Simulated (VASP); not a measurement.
# ScAl7N8 (P1) in VASP: single point with PBEsol

Aim: the single point of ScAl7N8 with PBEsol.

Everything below comes from runs of VASP 6.6.1. Logs are shortened: lines on timing, memory, paths and dates and some standing lists are left out, and cuts for length are marked.

## (1) The cell of the first run

The typed cell holds 96 atoms: a = 9.504 Å, b = 10.984 Å, c = 9.990 Å, α = 90.00°, β = 90.00°, γ = 90.00°.

## (2) Single point, PBEsol

The input, INCAR:

```
  ALGO = Normal
  EDIFF = 1E-6
  ENCUT = 600
  GGA = PS
  GGA_COMPAT = False
  ISIF = 2
  ISMEAR = -1
  ISYM = 0
  LASPH = True
  LCHARG = False
  LREAL = Auto
  LWAVE = False
  NBANDS = 270
  NELM = 120
  PREC = Accurate
  SIGMA = 0.05
```

The input, KPOINTS:

```
Automatic mesh
0
Gamma
  1 1 1
  0.25 0.25 0.25
```

The input, POSCAR:

```
ScAl7N8
1.0
    9.5040807862      0.0000000000      0.0000000000
    0.0000000000     10.9843104055      0.0000000000
    0.0000000000      0.0000000000      9.9897770043
Al Sc N
42 6 48
Direct
    0.1688710000      0.0855540000      0.2508970000
    0.0043860000      0.3320090000      0.2478490000
    0.0027710000      0.3347100000      0.7494550000
    0.4992080000      0.0827450000      0.2472080000
    0.4983420000      0.0865180000      0.7490780000
    0.3333600000      0.3307710000      0.2485700000
    0.3341190000      0.3362120000      0.7484130000
    0.1652690000      0.5798660000      0.2483110000
    0.1669830000      0.5826530000      0.7467950000
    0.0020480000      0.8309590000      0.7508730000
    0.8313280000      0.0872640000      0.2479990000
    0.8339700000      0.0882930000      0.7481060000
    0.6615820000      0.3270960000      0.2499850000
    0.6627090000      0.3298740000      0.7476770000
    0.5005760000      0.5803860000      0.7503140000
    0.3331440000      0.8352120000      0.2481400000
    0.3323320000      0.8299320000      0.7482860000
    0.8351060000      0.5840140000      0.2490490000
    0.8328010000      0.5840370000      0.7481670000
    0.6664370000      0.8388270000      0.2508130000
    0.0000960000      0.1662460000      0.4956620000
    0.0030250000      0.1643520000      0.0005410000
    0.3370020000      0.1693060000      0.4959200000
    0.3330970000      0.1674330000      0.0005160000
    0.1701860000      0.4164080000      0.4980200000
    0.1705120000      0.4161370000      0.9981220000
    0.0016440000      0.6698530000      0.5004760000
    0.0020030000      0.6657920000      0.9953390000
    0.6629030000      0.1623850000      0.4986460000
    0.6633940000      0.1631780000      0.9982260000
    0.4963700000      0.4158610000      0.5009180000
    0.4967980000      0.4122210000      0.9960720000
    0.3334590000      0.6656760000      0.5001810000
    0.3295490000      0.6676220000      0.9957110000
    0.1685830000      0.9124680000      0.4983930000
    0.1715870000      0.9184090000      0.9988510000
    0.6653190000      0.6681130000      0.4975550000
    0.6686240000      0.6735990000      0.9984370000
    0.4941760000      0.9188120000      0.4961400000
    0.4974970000      0.9170930000      0.0005870000
    0.8376480000      0.9202850000      0.4982200000
    0.8308270000      0.9207580000      0.9979810000
    0.1674750000      0.0826750000      0.7388420000
    0.0000880000      0.8316650000      0.2381400000
    0.4995510000      0.5835860000      0.2386910000
    0.6656190000      0.8365960000      0.7387040000
    0.8330750000      0.4158520000      0.4923090000
    0.8319530000      0.4165560000      0.9927750000
    0.0006750000      0.1662820000      0.1921500000
    0.9892740000      0.1757190000      0.6842680000
    0.3335050000      0.1668680000      0.1923080000
    0.3449590000      0.1764970000      0.6850170000
    0.1698850000      0.4150500000      0.1892230000
    0.1675420000      0.4177070000      0.6890650000
    0.0009560000      0.6508590000      0.1834060000
    0.9994580000      0.6652710000      0.6918320000
    0.6650900000      0.1649160000      0.1888780000
    0.6656490000      0.1640520000      0.6896820000
    0.4991050000      0.4039840000      0.1848940000
    0.4995940000      0.4169170000      0.6920590000
    0.3185090000      0.6734030000      0.1853100000
    0.3354400000      0.6640260000      0.6923390000
    0.1785330000      0.9252290000      0.1882660000
    0.1672270000      0.9015670000      0.6876060000
    0.8303680000      0.4138080000      0.2068460000
    0.8325990000      0.4160780000      0.7056890000
    0.6798630000      0.6761760000      0.1886800000
    0.6655490000      0.6559820000      0.6869430000
    0.4989470000      0.9162870000      0.1922520000
    0.4838000000      0.9249370000      0.6854830000
    0.8223830000      0.9264990000      0.1877390000
    0.8485920000      0.9251340000      0.6888140000
    0.1689860000      0.0811470000      0.4467430000
    0.1685990000      0.0828610000      0.9461220000
    0.0142950000      0.3278530000      0.4362250000
    0.0131850000      0.3268630000      0.9395250000
    0.4982660000      0.0819260000      0.4371790000
    0.4968570000      0.0816340000      0.9412480000
    0.3334500000      0.3346430000      0.4389620000
    0.3322460000      0.3324370000      0.9388620000
    0.1663890000      0.5833320000      0.4411660000
    0.1667760000      0.5816820000      0.9370150000
    0.0011740000      0.8344720000      0.4448240000
    0.0015150000      0.8354540000      0.9472880000
    0.8324950000      0.0852830000      0.4387150000
    0.8340130000      0.0860880000      0.9397320000
    0.6520670000      0.3252070000      0.4400450000
    0.6538990000      0.3246680000      0.9364080000
    0.4996440000      0.5824630000      0.4461490000
    0.5009680000      0.5832980000      0.9469690000
    0.3333920000      0.8302440000      0.4387330000
    0.3341830000      0.8325550000      0.9390510000
    0.8343630000      0.5968500000      0.4381840000
    0.8322590000      0.5969010000      0.9362410000
    0.6657420000      0.8372910000      0.4474080000
    0.6642690000      0.8382290000      0.9452080000
```

Potentials or basis: VASP PAW PBE potentials, release 64 (Al, Sc_sv, N).

Run with:

```sh
$ cat potpaw_PBE.64/Al/POTCAR potpaw_PBE.64/Sc_sv/POTCAR potpaw_PBE.64/N/POTCAR > POTCAR
$ mpirun -np 1 vasp_std > vasp.out
```

OUTCAR:

```text
EDIFF = 1E-6
   ENCUT = 600
   GGA = PS
   ISIF = 2
   ISMEAR = -1
   ISYM = 0
   LASPH = True
   LREAL = Auto
   NELM = 120
   PREC = Accurate

 ion  position               nearest neighbor table
   1  0.169  0.086  0.251-  63 1.87  51 1.89  49 1.92  73 1.96  21 3.06  23 3.06  22 3.08  24 3.08
                             6 3.11  36 3.12  35 3.12   2 3.13   4 3.14  16 3.16  11 3.21  44 3.22
   2  0.004  0.332  0.248-  75 1.88  49 1.90  53 1.91  65 1.93  21 3.07  47 3.08  22 3.08  26 3.09
                            25 3.10   8 3.12   1 3.13   6 3.13  11 3.15  48 3.17  18 3.20  13 3.26
   3  0.003  0.335  0.749-  50 1.87  66 1.90  76 1.90  54 1.91  48 3.06  26 3.08  25 3.11  22 3.13
                            21 3.14   9 3.14  12 3.15   7 3.15  47 3.16  19 3.18  43 3.18  14 3.23
   4  0.499  0.083  0.247-  77 1.90  51 1.91  57 1.91  69 1.91  40 3.06  30 3.07  39 3.07  24 3.07
                            23 3.07  29 3.08  13 3.10  20 3.12   1 3.14  16 3.14   6 3.15  11 3.16
   5  0.498  0.087  0.749-  52 1.87  70 1.89  58 1.90  78 1.92  30 3.06  29 3.07  24 3.09  23 3.09
                            14 3.10  40 3.13  39 3.13  43 3.15   7 3.16  46 3.17  12 3.19  17 3.23
   6  0.333  0.331  0.249-  59 1.88  51 1.89  79 1.90  53 1.90  23 3.04  24 3.06  25 3.08  26 3.09
                            32 3.09  31 3.10   1 3.11  13 3.12   2 3.13   4 3.15   8 3.17  45 3.20
   7  0.334  0.336  0.748-  52 1.87  60 1.89  80 1.90  54 1.91  32 3.03  31 3.04  26 3.07  25 3.08
                            15 3.11  23 3.12  14 3.12  24 3.13   9 3.14   3 3.15   5 3.16  43 3.21
   8  0.165  0.580  0.248-  55 1.86  61 1.89  53 1.90  81 1.93  25 3.07  26 3.08  28 3.11  34 3.12
                            27 3.12   2 3.12  33 3.13  18 3.14   6 3.17  45 3.18  44 3.18  16 3.23
   9  0.167  0.583  0.747-  82 1.90  54 1.90  62 1.91  56 1.91  33 3.07  34 3.07  27 3.07  28 3.08
[... 125 lines left out ...]
  95  0.666  0.837  0.447-  39 1.92  37 1.92  41 1.94  20 1.96
  96  0.664  0.838  0.945-  38 1.89  40 1.89  42 1.90  46 2.06

IMPORTANT INFORMATION: All symmetrisations will be switched off!
NOSYMM: (Re-)initialisation of all symmetry stuff for point group C_1.

----------------------------------------------------------------------------------------

                                     Primitive cell

  volume of cell :    1042.8905

  direct lattice vectors                    reciprocal lattice vectors
     9.504080786  0.000000000  0.000000000     0.105217961  0.000000000  0.000000000
     0.000000000 10.984310406  0.000000000     0.000000000  0.091038942  0.000000000
     0.000000000  0.000000000  9.989777004     0.000000000  0.000000000  0.100102335

  length of vectors
     9.504080786 10.984310406  9.989777004     0.105217961  0.091038942  0.100102335

  position of ions in fractional coordinates (direct lattice)
     0.168871000  0.085554000  0.250897000
     0.004386000  0.332009000  0.247849000
     0.002771000  0.334710000  0.749455000
     0.499208000  0.082745000  0.247208000
     0.498342000  0.086518000  0.749078000
     0.333360000  0.330771000  0.248570000
[... 88 lines left out ...]
     0.665742000  0.837291000  0.447408000
     0.664269000  0.838229000  0.945208000

  ion indices of the primitive-cell ions
   primitive index   ion index
                 1           1
                 2           2
                 3           3
                 4           4
                 5           5
                 6           6
[... 88 lines left out ...]
                95          95
                96          96

----------------------------------------------------------------------------------------

 KPOINTS: Automatic mesh

Automatic generation of k-mesh.
[... 33 lines left out ...]
   NGX,Y,Z   is equivalent  to a cutoff of  13.99, 13.62, 13.31 a.u.
   NGXF,Y,Z  is equivalent  to a cutoff of  27.99, 27.24, 26.63 a.u.
 SYSTEM =  unknown system
   PREC   = accura    normal or accurate (medium, high low for compatibility)
   ISTART =      0    job   : 0-new  1-cont  2-samecut
   ICHARG =      2    charge: 1-file 2-atom 10-const
   ISPIN  =      1    spin polarized calculation?
   LNONCOLLINEAR =      F non collinear calculations
   LSORBIT =      F    spin-orbit coupling
   LASPH  =      T    aspherical Exc in radial PAW
   ENCUT  =  600.0 eV  44.10 Ry    6.64 a.u.  18.98 21.94 19.95*2*pi/ulx,y,z
   NELM   =    120;   NELMIN=  2; NELMDL= -5     # of ELM steps
   EDIFF  = 0.1E-05   stopping-criterion for ELM
   LREAL  =      T    real-space projection
   EDIFFG = 0.1E-04   stopping-criterion for IOM
   NSW    =      0    number of steps for IOM
   IBRION =     -1    ionic relax: 0-MD 1-quasi-New 2-CG
   NFREE  =      0    steps in history (QN), initial steepest desc. (CG)
   ISIF   =      2    stress and relaxation
   ISYM   =      0    0-nonsym 1-usesym 2-fastsym
   POTIM  = 0.5000    time-step for ionic-motion
   TEBEG  =    0.0;   TEEND  =   0.0 temperature during run
   PSTRESS=    0.0 pullay stress
   NELECT =     432.0000    total number of electrons
   NUPDOWN=      -1.0000    fix difference up-down
   EMIN   =  10.00;   EMAX   =-10.00  energy-range for DOS
   EFERMI =   0.00;   METHOD = LEGACY
   ISMEAR =    -1;   SIGMA  =   0.05  broadening in eV -4-tet -1-fermi 0-gaus
   EFERMI_NEDOS =   21; number of points for ismear=-14 and -15
   IALGO  =     38    algorithm
   IMIX   =      4    mixing-type and parameters
     AMIX     =   0.40;   BMIX     =  1.00
     AMIX_MAG =   1.60;   BMIX_MAG =  1.00
  volume/ion in A,a.u.               =      10.86        73.31
  Fermi-wavevector in a.u.,A,eV,Ry     =   1.220365  2.306156 20.263040  1.489291
  Thomas-Fermi vector in A             =   2.355585
   LORBIT       =      0    0 simple, 1 ext, 2 COOP (PROOUT), +10 PAW based schemes
   GGA     = PS    functional components
   LHFCALC =     F    Hartree Fock is set to
   AEXX    =    0.0000 exact exchange contribution
   IVDW    =     0    specifies the selected vdW correction
   LEPSILON=     F    determine dielectric tensor
   LRPA    =     F    only Hartree local field effects (RPA)
 non-spin polarized calculation
  energy-cutoff  :      600.00
  volume of cell :     1042.89
 maximum number of plane-waves:     34798
 NGX is ok and might be reduce to    80

 number of electron     432.0000002 magnetization

 Free energy of the ion-electron system (eV)
  ---------------------------------------------------
  ext. energy  EPLUGINS =         0.00000000
  ---------------------------------------------------
  free energy    TOTEN  =      -766.97243417 eV

  energy without entropy =     -766.97243417  energy(sigma->0) =     -766.97243417

 E-fermi :   6.6767     XC(G=0): -11.0773

 val. band max:        5.3907048228   @ k =   0.2500   0.2500   0.2500
 cond. band min:       9.7018862040   @ k =   0.2500   0.2500   0.2500
 fundamental gap:      4.3111813813
 Fermi energy:         6.6766931961

 k-point     1 :       0.2500    0.2500    0.2500
  band No.  band energies     occupation
      1     -41.2519      2.00000
      2     -41.2384      2.00000
      3     -41.0702      2.00000
      4     -41.0603      2.00000
      5     -41.0477      2.00000
      6     -41.0340      2.00000
[... 913 lines left out ...]
    227      10.2552      0.00000
    228      10.2882      0.00000
 [bands above 228 left out]

------------------------ aborting loop because EDIFF is reached ----------------------------------------

  FORCE on cell =-STRESS in cart. coord.  units (eV):
  Direction    XX          YY          ZZ          XY          YZ          ZX
  --------------------------------------------------------------------------------------
  -------------------------------------------------------------------------------------
  Total       -0.0645400     -0.0832039     -0.0093419      0.2884964     -0.0026616      0.1134858
  in kB       -0.0991519     -0.1278249     -0.0143518      0.4432128     -0.0040890      0.1743466
  external PRESSURE =      -0.0804429 kB  Pullay stress =       0.0000000 kB

 VOLUME and BASIS-vectors are now :
 -----------------------------------------------------------------------------
  energy-cutoff  :      600.00
  volume of cell :     1042.89
      direct lattice vectors                 reciprocal lattice vectors
     9.504080786  0.000000000  0.000000000     0.105217961  0.000000000  0.000000000
     0.000000000 10.984310406  0.000000000     0.000000000  0.091038942  0.000000000
     0.000000000  0.000000000  9.989777004     0.000000000  0.000000000  0.100102335

 POSITION                                       TOTAL-FORCE (eV/Angst)
 -----------------------------------------------------------------------------------
      1.60496      0.93975      2.50641        -0.003830     -0.000270      0.006477
      0.04168      3.64689      2.47596        -0.000265      0.002993     -0.007619
      0.02634      3.67656      7.48689         0.002071      0.006697     -0.003298
      4.74451      0.90890      2.46955         0.000975      0.003712     -0.005027
      4.73628      0.95034      7.48312         0.004599     -0.002649      0.004765
      3.16828      3.63329      2.48316         0.001600      0.000055      0.000646
[... 88 lines left out ...]
      6.32727      9.19706      4.46951         0.002650      0.004450     -0.006714
      6.31327      9.20737      9.44242        -0.002867      0.003702      0.044980
 -----------------------------------------------------------------------------------
    total drift:                                0.016530     -0.008474     -0.051078

  FREE ENERGIE OF THE ION-ELECTRON SYSTEM (eV)
  ---------------------------------------------------
  free  energy   TOTEN  =      -766.9724341686 eV

  energy  without entropy=     -766.9724341685  energy(sigma->0) =     -766.97243417
```

Wall time 77 min (1 thread of Intel Xeon 8259CL, shared host); peak memory 1.6 GiB.

Results:

* Free energy: -766.9724 eV
* Pressure: 0.0 GPa
* Largest force: 0.057 eV/Å
* Band gap on the k mesh: 4.31 eV

Forces on the atoms (eV/Å):
```
Al  -0.004  0.000  0.006
Al   0.000  0.003 -0.008
Al   0.002  0.007 -0.003
Al   0.001  0.004 -0.005
Al   0.005 -0.003  0.005
Al   0.002  0.000  0.001
Al   0.000  0.007  0.001
Al   0.001 -0.002  0.005
Al  -0.001  0.002 -0.002
Al  -0.008 -0.009  0.008
Al   0.002  0.004 -0.006
Al  -0.002 -0.002 -0.001
Al   0.004  0.006  0.002
Al   0.002  0.001 -0.008
Al  -0.003  0.005  0.007
Al   0.006 -0.008  0.002
Al   0.003 -0.009  0.002
Al  -0.008 -0.003 -0.002
Al   0.005 -0.002 -0.005
Al  -0.001 -0.005  0.007
Al  -0.004  0.001 -0.007
Al  -0.010 -0.004 -0.001
Al  -0.001  0.003 -0.007
Al   0.005  0.003  0.002
Al   0.004  0.004  0.002
Al   0.004  0.007  0.000
Al   0.001 -0.001  0.000
Al  -0.002  0.002 -0.006
Al  -0.005  0.000 -0.002
Al  -0.003  0.002 -0.002
Al   0.004  0.001  0.004
Al   0.005  0.005 -0.005
Al  -0.004  0.001  0.002
Al  -0.003 -0.001 -0.005
Al   0.003  0.002 -0.005
Al   0.000 -0.006 -0.008
Al  -0.001 -0.003 -0.006
Al  -0.006 -0.013  0.000
Al  -0.001 -0.004 -0.006
Al  -0.004 -0.003  0.000
Al  -0.003 -0.004 -0.006
Al   0.003  0.000 -0.009
Sc  -0.005 -0.003  0.002
Sc  -0.007 -0.007  0.003
Sc   0.006 -0.002  0.003
Sc   0.006 -0.003  0.001
Sc  -0.001  0.001  0.012
Sc  -0.001  0.002  0.011
N   -0.001 -0.003  0.003
N   -0.042  0.021 -0.012
N    0.001 -0.004  0.000
N    0.040  0.025 -0.017
N   -0.001 -0.001  0.000
N   -0.002 -0.002  0.002
N    0.003 -0.046 -0.015
N   -0.002  0.000  0.003
N   -0.002 -0.003  0.000
N   -0.004 -0.002  0.002
N    0.001 -0.047 -0.013
N    0.001 -0.003  0.000
N   -0.038  0.025 -0.007
N   -0.001  0.004  0.002
N    0.041  0.029 -0.015
N    0.003 -0.044 -0.014
N   -0.004 -0.002  0.036
N   -0.004  0.000  0.036
N    0.044  0.030 -0.013
N    0.001 -0.047 -0.012
N   -0.006  0.002  0.001
N   -0.040  0.019 -0.008
N   -0.039  0.027 -0.012
N    0.046  0.030 -0.011
N    0.003 -0.004 -0.008
N   -0.003 -0.004  0.046
N    0.041 -0.021 -0.014
N    0.040 -0.021 -0.015
N    0.002  0.005  0.003
N    0.001  0.003  0.001
N    0.003 -0.001 -0.001
N    0.002 -0.003  0.000
N    0.004 -0.001  0.000
N    0.004 -0.003  0.001
N   -0.003  0.000  0.045
N    0.002 -0.002 -0.008
N    0.005  0.000  0.002
N    0.005  0.003  0.002
N   -0.047 -0.030 -0.012
N   -0.046 -0.031 -0.011
N   -0.003  0.003  0.049
N    0.005  0.006 -0.004
N    0.001  0.000 -0.002
N    0.003  0.004  0.001
N    0.003  0.051 -0.014
N    0.001  0.051 -0.013
N    0.003  0.004 -0.007
N   -0.003  0.004  0.045
```

Levels at points of the mesh, in eV from the valence-band top:
```csv
k point,band 214,band 215,band 216,band 217,band 218,band 219
"(0.25, 0.25, 0.25)",-0.08,-0.03,0.00,4.31,4.40,4.57
```

Caveat: the PAW data sets were made with another functional, which shifts forces and pressure a little; a shifted mesh leaves out Γ, where band edges can lie. A k mesh can miss the band edges.
